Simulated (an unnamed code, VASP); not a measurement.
AgCl: VASP beside the unnamed code

```
CELL_PARAMETERS angstrom
3.90450 -2.27377 0.00000
3.90450 2.27377 0.00000
-0.04059 0.00000 5.92319
ATOMIC_POSITIONS crystal
Ag 0.16672 0.16672 0.74947
Ag 0.83328 0.83328 0.25053
Cl 0.83153 0.83153 0.74840
Cl 0.16847 0.16847 0.25160
```

Change from the starting cell: the structure that the rattled litharge type (P4/nmm, No. 129) fell into.

Alike in both runs: task relaxation of cell and atoms; functional PBE; k mesh 8 × 8 × 6; occupations gaussian, width 0.02 eV; no spin polarisation.

```csv
,VASP,unnamed code
version,VASP 6.6.1,unnamed code
potentials or method,"VASP PAW PBE potentials, release 64 (Ag, Cl)","scalar-relativistic, plane waves, PAW"
plane-wave cutoff (eV),600,420
valence electrons in the cell,36,52
```

```tsv
	VASP	unnamed code	unnamed code less VASP
gap on the k mesh at the Fermi level, each at its own relaxed structure (eV)	1.33	1.34	+0.010
relaxed volume (Å³/atom)	26.29	26.37	+0.082
relaxed length of the cell vector where the two differ most in proportion (Å)	4.504	4.514	+0.0099
```

VASP's potentials hold 36 valence electrons a cell and the unnamed code's 52, so a difference there can come from the potentials and not from the codes.

How long it took:

|  | VASP | unnamed code |
| --- | --- | --- |
| wall time | not given | 34 s |
| run on | 1 core | 1 thread |
| processor | Intel Xeon 8259CL | AMD EPYC 9R45 (Zen 5) |
| launch command | `mpirun -np 1 vasp_std > vasp.out` | `dft run input.yaml --threads 1 --pin off --max-ram 2560MiB --backend cpu --events-out ev --progress --plain --runs-dir out` |

Each time is that of a single run on a host shared with other jobs, which can slow it. The unnamed code's time covers its whole relaxation, of 6 steps. The unnamed code was a development build. These times show the scale of the cost.
